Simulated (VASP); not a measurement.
# TiSi18N24 (a cell with a defect) (Ti interstitial hop between voids) in VASP: further runs, part 2 of 2

VASP 6.6.1. Earlier steps stand in the parts before.

## Step 3: Single point, PBE

INCAR reads:

```
SYSTEM = TiSi18N24
PREC = Accurate
ENCUT = 520
EDIFF = 1E-6
ISMEAR = -1
SIGMA = 0.01
LREAL = Auto
LASPH = .TRUE.
NELM = 60
ALGO = Normal
ISIF = 2
LWAVE = .FALSE.
LCHARG = .FALSE.
GGA = PE
NBANDS = 129
NELECT = 202.0
```

KPOINTS reads:

```
Automatic mesh
0
Gamma
  1 1 1
  0.25 0.25 0.25
```

POSCAR reads:

```
TiSi18N24
1.0
    7.6633883300      0.0000000000      0.0000000000
   -3.8316941700      6.6366889800      0.0000000000
    0.0000000000      0.0000000000      8.7784169900
Si N Ti
18 24 1
Direct
    0.2269639515      0.8242878364      0.2486493866
    0.4066017668      0.2316135357      0.0826125030
    0.8212687217      0.5901964085      0.0831243265
    0.1760479608      0.4070624687      0.2481185392
    0.5908743799      0.7671911424      0.2490453578
    0.7671577190      0.1725227751      0.0827546699
    0.2336849904      0.8271395596      0.5867569296
    0.4102958581      0.2376323502      0.4134598532
    0.8241253500      0.5890265480      0.4151624381
    0.1753153804      0.4141676683      0.5869170952
    0.5900011021      0.7623352571      0.5871404840
    0.7651466831      0.1718704920      0.4145606211
    0.2276808469      0.8248583016      0.9187391086
    0.4086516611      0.2335471806      0.7536219808
    0.8215331170      0.5900915369      0.7533936936
    0.1752569181      0.4068353976      0.9190762992
    0.5895841566      0.7653795462      0.9189429039
    0.7689455705      0.1730789259      0.7533862891
    0.3311630261      0.6678622448      0.2550943983
    0.6652792844      0.3301979355      0.0833340454
    0.9661290228      0.6641075110      0.2504451546
    0.2944175074      0.9697915662      0.0845993077
    0.6667005748      0.6974756560      0.0849235119
    0.3360957040      0.3069075568      0.2492883401
    0.0299275500      0.3280443014      0.0845048715
    0.6972420890      0.0280557068      0.2506224075
    0.3338952682      0.6707252688      0.5823703756
    0.6665072261      0.3305918066      0.4197585970
    0.9678132149      0.6812695327      0.5840194201
    0.2794322568      0.9717633325      0.4194104705
    0.6798804832      0.7091377966      0.4195151591
    0.3198621167      0.2918441720      0.5829166017
    0.0315300832      0.3148268672      0.4194980717
    0.7185881131      0.0279833816      0.5834649921
    0.3304120723      0.6673317091      0.9160518359
    0.6666313591      0.3300391214      0.7462983369
    0.9660036633      0.6668528559      0.9171658181
    0.2932599716      0.9713272717      0.7509455301
    0.6622519427      0.6915136469      0.7518992328
    0.3328660123      0.3034627668      0.9170787864
    0.0313194313      0.3276469647      0.7509640984
    0.6991579419      0.0270796176      0.9166623104
    0.0115762680      0.0125264270      0.5229800550
```

Potentials or basis: VASP PAW PBE potentials, release 64 (Si, N, Ti_sv).

On the command line:

```sh
$ cat potpaw_PBE.64/Si/POTCAR potpaw_PBE.64/N/POTCAR potpaw_PBE.64/Ti_sv/POTCAR > POTCAR
$ mpirun -np 1 vasp_std > vasp.out
```

OUTCAR:

```text
SYSTEM = TiSi18N24
   PREC = Accurate
   ENCUT = 520
   EDIFF = 1E-6
   ISMEAR = -1
   LREAL = Auto
   LASPH = .TRUE.
   NELM = 60
   ISIF = 2
   GGA = PE
   NELECT = 202.0

 ion  position               nearest neighbor table
   1  0.227  0.824  0.249-  22 1.73  19 1.74  21 1.75  30 1.80  13 2.90   7 2.97   4 3.02   5 3.03
                             9 3.06   3 3.07   2 3.08   8 3.11
   2  0.407  0.232  0.083-  20 1.73  22 1.74  40 1.75  24 1.75  14 2.89   8 2.90   3 2.99   6 3.02
                            16 3.06  13 3.06   4 3.07   1 3.08
   3  0.821  0.590  0.083-  20 1.74  37 1.75  23 1.75  21 1.76  15 2.89   9 2.91   2 2.99   6 3.01
                            17 3.07  13 3.07   1 3.07   5 3.08
   4  0.176  0.407  0.248-  25 1.73  24 1.74  19 1.74  33 1.79  16 2.89  10 2.97   5 2.99   1 3.02
                             8 3.06   2 3.07   6 3.09  12 3.10
   5  0.591  0.767  0.249-  23 1.73  19 1.74  26 1.74  31 1.79  17 2.90  11 2.97   4 2.99   1 3.03
                            12 3.06   6 3.07   3 3.08   9 3.10
   6  0.767  0.173  0.083-  20 1.74  42 1.75  25 1.75  26 1.76  18 2.89  12 2.91   3 3.01   2 3.02
                             5 3.07  17 3.07  16 3.07   4 3.09
   7  0.234  0.827  0.587-  27 1.72  38 1.73  30 1.77  29 1.77  43 2.77  13 2.91  10 2.97   1 2.97
                            11 3.01  14 3.08  15 3.11   9 3.12   8 3.13
   8  0.410  0.238  0.413-  28 1.72  24 1.73  30 1.77  32 1.78  43 2.82   2 2.90   9 2.96  14 2.99
                            12 3.00   4 3.06   1 3.11   7 3.13  10 3.13
   9  0.824  0.589  0.415-  21 1.73  28 1.73  31 1.76  29 1.77   3 2.91   8 2.96  15 2.97  43 2.97
[... 17 lines left out ...]
  18  0.769  0.173  0.753-  42 1.73  36 1.73  41 1.75  34 1.78   6 2.89  12 2.97  15 3.01  14 3.02
                            16 3.07  17 3.08  10 3.08  11 3.10
  19  0.331  0.668  0.255-   5 1.74   1 1.74   4 1.74
  20  0.665  0.330  0.083-   2 1.73   6 1.74   3 1.74
  21  0.966  0.664  0.250-   9 1.73   1 1.75   3 1.76
  22  0.294  0.970  0.085-   1 1.73   2 1.74  13 1.75
  23  0.667  0.697  0.085-   5 1.73  17 1.75   3 1.75
  24  0.336  0.307  0.249-   8 1.73   4 1.74   2 1.75
  25  0.030  0.328  0.085-   4 1.73  16 1.74   6 1.75
  26  0.697  0.028  0.251-  12 1.73   5 1.74   6 1.76
  27  0.334  0.671  0.582-   7 1.72  10 1.72  11 1.72
  28  0.667  0.331  0.420-   8 1.72  12 1.72   9 1.73
  29  0.968  0.681  0.584-   7 1.77   9 1.77  15 1.78
  30  0.279  0.972  0.419-   8 1.77   7 1.77   1 1.80
  31  0.680  0.709  0.420-  11 1.76   9 1.76   5 1.79
  32  0.320  0.292  0.583-  10 1.77   8 1.78  14 1.79  43 2.32
  33  0.032  0.315  0.419-  10 1.76  12 1.77   4 1.79
  34  0.719  0.028  0.583-  11 1.76  12 1.77  18 1.78
  35  0.330  0.667  0.916-  17 1.74  16 1.74  13 1.74
  36  0.667  0.330  0.746-  14 1.73  18 1.73  15 1.74
  37  0.966  0.667  0.917-  15 1.73   3 1.75  13 1.75
  38  0.293  0.971  0.751-   7 1.73  14 1.74  13 1.77
  39  0.662  0.692  0.752-  11 1.73  15 1.74  17 1.76
  40  0.333  0.303  0.917-  14 1.73  16 1.74   2 1.75
  41  0.031  0.328  0.751-  10 1.73  18 1.75  16 1.76
  42  0.699  0.027  0.917-  18 1.73  17 1.74   6 1.75
  43  0.012  0.013  0.523-  32 2.32  10 2.74   7 2.77   8 2.82  11 2.87  12 2.88   9 2.97

  LATTYP: Found a hexagonal cell.
 ALAT       =     7.6633883300
 C/A-ratio  =     1.1455007383

  Lattice vectors:

 A1 = (   7.6633883300,   0.0000000000,   0.0000000000)
 A2 = (  -3.8316941700,   6.6366889800,   0.0000000000)
 A3 = (   0.0000000000,   0.0000000000,   8.7784169900)

Analysis of symmetry for initial positions (statically):
=====================================================================
 Subroutine PRICEL returns:
 Original cell was already a primitive cell.

 Routine SETGRP: Setting up the symmetry group for a
 hexagonal supercell.

 Subroutine GETGRP returns: Found  1 space group operations
 (whereof  1 operations were pure point group operations)
 out of a pool of 24 trial point group operations.

The static configuration has the point symmetry C_1 .
[... 163 lines left out ...]
   ions per type =              18  24   1
   NGX,Y,Z   is equivalent  to a cutoff of  13.02, 13.02, 13.26 a.u.
   NGXF,Y,Z  is equivalent  to a cutoff of  26.03, 26.03, 26.51 a.u.
 SYSTEM =  TiSi18N24
   PREC   = accura    normal or accurate (medium, high low for compatibility)
   ISTART =      0    job   : 0-new  1-cont  2-samecut
   ICHARG =      2    charge: 1-file 2-atom 10-const
   ISPIN  =      1    spin polarized calculation?
   LNONCOLLINEAR =      F non collinear calculations
   LSORBIT =      F    spin-orbit coupling
   LASPH  =      T    aspherical Exc in radial PAW
   ENCUT  =  520.0 eV  38.22 Ry    6.18 a.u.  14.25 14.25 16.32*2*pi/ulx,y,z
   NELM   =     60;   NELMIN=  2; NELMDL= -5     # of ELM steps
   EDIFF  = 0.1E-05   stopping-criterion for ELM
   LREAL  =      T    real-space projection
   EDIFFG = 0.1E-04   stopping-criterion for IOM
   NSW    =      0    number of steps for IOM
   IBRION =     -1    ionic relax: 0-MD 1-quasi-New 2-CG
   NFREE  =      0    steps in history (QN), initial steepest desc. (CG)
   ISIF   =      2    stress and relaxation
   ISYM   =      2    0-nonsym 1-usesym 2-fastsym
   POTIM  = 0.5000    time-step for ionic-motion
   TEBEG  =    0.0;   TEEND  =   0.0 temperature during run
   PSTRESS=    0.0 pullay stress
   NELECT =     202.0000    total number of electrons
   NUPDOWN=      -1.0000    fix difference up-down
   EMIN   =  10.00;   EMAX   =-10.00  energy-range for DOS
   EFERMI =   0.00;   METHOD = LEGACY
   ISMEAR =    -1;   SIGMA  =   0.01  broadening in eV -4-tet -1-fermi 0-gaus
   EFERMI_NEDOS =   21; number of points for ismear=-14 and -15
   IALGO  =     38    algorithm
   IMIX   =      4    mixing-type and parameters
     AMIX     =   0.40;   BMIX     =  1.00
     AMIX_MAG =   1.60;   BMIX_MAG =  1.00
  volume/ion in A,a.u.               =      10.38        70.07
  Fermi-wavevector in a.u.,A,eV,Ry     =   1.256789  2.374987 21.490663  1.579519
  Thomas-Fermi vector in A             =   2.390480
   LORBIT       =      0    0 simple, 1 ext, 2 COOP (PROOUT), +10 PAW based schemes
   GGA     = PE    functional components
   LHFCALC =     F    Hartree Fock is set to
   AEXX    =    0.0000 exact exchange contribution
   IVDW    =     0    specifies the selected vdW correction
   LEPSILON=     F    determine dielectric tensor
   LRPA    =     F    only Hartree local field effects (RPA)
 non-spin polarized calculation
  energy-cutoff  :      520.00
  volume of cell :      446.47
 maximum number of plane-waves:     12026
 NGX is ok and might be reduce to    60
   NGX = 29   NGY = 29   NGZ = 33

 number of electron     202.0000002 magnetization

 Free energy of the ion-electron system (eV)
  ---------------------------------------------------
  ext. energy  EPLUGINS =         0.00000000
  ---------------------------------------------------
  free energy    TOTEN  =      -366.22753185 eV

  energy without entropy =     -366.21378851  energy(sigma->0) =     -366.22066018

 E-fermi :   9.0083     XC(G=0): -10.9137

 val. band max:        8.9917862533   @ k =  -0.2500  -0.2500   0.2500
 cond. band min:       9.0257738629   @ k =  -0.2500   0.5000   0.2500
 fundamental gap:      0.0339876096
 Fermi energy:         9.0083490665

 k-point     1 :       0.2500    0.2500    0.2500
  band No.  band energies     occupation
      1     -48.7554      2.00000
      2     -25.1972      2.00000
      3     -25.0360      2.00000
      4     -25.0168      2.00000
      5     -10.6665      2.00000
      6     -10.2021      2.00000
[... 685 lines left out ...]
    112      12.3882      0.00000
    113      12.4906      0.00000
 [bands above 113 left out]

------------------------ aborting loop because EDIFF is reached ----------------------------------------

  FORCE on cell =-STRESS in cart. coord.  units (eV):
  Direction    XX          YY          ZZ          XY          YZ          ZX
  --------------------------------------------------------------------------------------
  -------------------------------------------------------------------------------------
  Total      -18.7713058    -18.0867265    -18.6642410      1.2171401      0.0100373     -0.2430330
  in kB      -67.3622463    -64.9055819    -66.9780363      4.3677992      0.0360196     -0.8721422
  external PRESSURE =     -66.4152882 kB  Pullay stress =       0.0000000 kB

 VOLUME and BASIS-vectors are now :
 -----------------------------------------------------------------------------
  energy-cutoff  :      520.00
  volume of cell :      446.47
      direct lattice vectors                 reciprocal lattice vectors
     7.663388330  0.000000000  0.000000000     0.130490582  0.075338772  0.000000000
    -3.831694170  6.636688980  0.000000000     0.000000000  0.150677545  0.000000000
     0.000000000  0.000000000  8.778416990     0.000000000  0.000000000  0.113915755

 POSITION                                       TOTAL-FORCE (eV/Angst)
 -----------------------------------------------------------------------------------
     -1.41911      5.47054      2.18275        -0.048269     -0.113354      0.010750
      2.22848      1.53715      0.72521        -0.043572      0.088366     -0.012824
      4.03225      3.91695      0.72970         0.022038     -0.008077      0.002406
     -0.21061      2.70155      2.17809        -0.022266      0.045872      0.017353
      1.58846      5.09161      2.18622         0.066311     -0.057699      0.035209
      5.21797      1.14498      0.72646         0.090812      0.113730      0.015034
[... 35 lines left out ...]
      5.25416      0.17972      8.04684        -0.005296      0.102215      0.018469
      0.04072      0.08313      4.59094        -0.230041     -0.464832     -0.848343
 -----------------------------------------------------------------------------------
    total drift:                                0.000599      0.011072      0.005849

  FREE ENERGIE OF THE ION-ELECTRON SYSTEM (eV)
  ---------------------------------------------------
  free  energy   TOTEN  =      -366.2275318491 eV

  energy  without entropy=     -366.2137885078  energy(sigma->0) =     -366.22066018
```

Run time: 12 min. Hardware: 1 thread of Intel Xeon 6975P-C (Granite Rapids), shared host; peak memory 0.66 GiB.

What came out:

* Free energy: -366.2275 eV
* Largest force: 0.994 eV/Å

Forces in eV/Å, atoms in the order of the input:
```
Si  -0.048 -0.113  0.011
Si  -0.044  0.088 -0.013
Si   0.022 -0.008  0.002
Si  -0.022  0.046  0.017
Si   0.066 -0.058  0.035
Si   0.091  0.114  0.015
Si  -0.047 -0.047  0.063
Si  -0.036  0.060  0.048
Si   0.019 -0.016 -0.006
Si   0.068 -0.035  0.042
Si   0.030 -0.025  0.045
Si   0.051  0.061  0.025
Si  -0.038 -0.104  0.023
Si  -0.075  0.045 -0.039
Si   0.007 -0.023  0.042
Si  -0.021  0.031  0.023
Si   0.048 -0.070  0.036
Si   0.051  0.129  0.019
N   -0.017 -0.018  0.015
N    0.021  0.019  0.007
N    0.120  0.106  0.007
N    0.054 -0.069  0.032
N   -0.013  0.023  0.009
N    0.016 -0.049  0.053
N   -0.099 -0.082  0.032
N   -0.035  0.102 -0.004
N   -0.017 -0.069 -0.010
N    0.009  0.055  0.015
N    0.047  0.204 -0.044
N    0.058 -0.086  0.007
N    0.054  0.191 -0.021
N   -0.017 -0.125  0.042
N   -0.056 -0.112  0.039
N   -0.135  0.104  0.018
N   -0.006 -0.010  0.056
N    0.005  0.033  0.016
N    0.105  0.121  0.011
N    0.216 -0.097  0.090
N   -0.002  0.065  0.015
N   -0.003 -0.064  0.020
N   -0.189  0.048  0.040
N   -0.005  0.102  0.018
Ti  -0.230 -0.465 -0.848
```

Caveat: the k points lie up to 0.95 Å⁻¹ apart; the cell carries a net charge on a neutralising background, which shifts energy and pressure; the cell is charged against a uniform background, so pressure and absolute levels hang on convention.
